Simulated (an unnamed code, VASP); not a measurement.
**One calculation of Pt, two programs**

```xyz
2
Lattice="2.6630 0.0000 0.0000 -1.3315 2.3062 0.0000 0.0000 0.0000 4.5993" Properties=species:S:1:pos:R:3 pbc="T T T"
Pt    1.3315    0.7687    3.4495
Pt    0.0000    1.5375    1.1498
```

Change from the starting cell: mode 1 frozen in at +0.000 Å, equal normal strain along x, y and z -0.0167.

Alike in both runs: task single point; functional LDA; k mesh 18 × 18 × 10; occupations gaussian, width 0.15 eV; no spin polarisation.

|  | VASP | unnamed code |
| --- | --- | --- |
| version | VASP 6.6.1 | unnamed code |
| potentials or method | VASP PAW LDA potentials, release 64 (Pt_sv_GW) | scalar-relativistic, plane waves, PAW |
| plane-wave cutoff (eV) | 570 | 420 |
| valence electrons in the cell | 36 | 36 |

|  | VASP | unnamed code | unnamed code less VASP |
| --- | --- | --- | --- |
| gap on the k mesh at the Fermi level (eV) | none | none | - |
| pressure (GPa) | 17.2 | 17.6 | +0.35 |
| traceless stress, the component that is largest in VASP (GPa) | -2.00 | -1.68 | +0.321 |

LDA's correlation is that of Perdew and Zunger in VASP and of Perdew and Wang (1992) in the unnamed code. A gap of «none» marks a metal or a gap that the smearing closes.

Neither program's run includes spin-orbit coupling.

Time and hardware:

|  | VASP | unnamed code |
| --- | --- | --- |
| wall time | not given | 4.6 s |
| run on | 1 core | 1 thread |
| processor | AMD EPYC 9R45 (Zen 5) | AMD EPYC 7R43 (Zen 3) |
| launch command | `mpirun -np 1 vasp_std > vasp.out` | `dft run input.yaml --threads 1 --pin off --max-ram 2048MiB --backend cpu --events-out ev --progress --plain --runs-dir out` |

Each time is that of a single run on a host shared with other jobs, which can slow it. A time includes anything else that the run computed. The unnamed code was a development build.
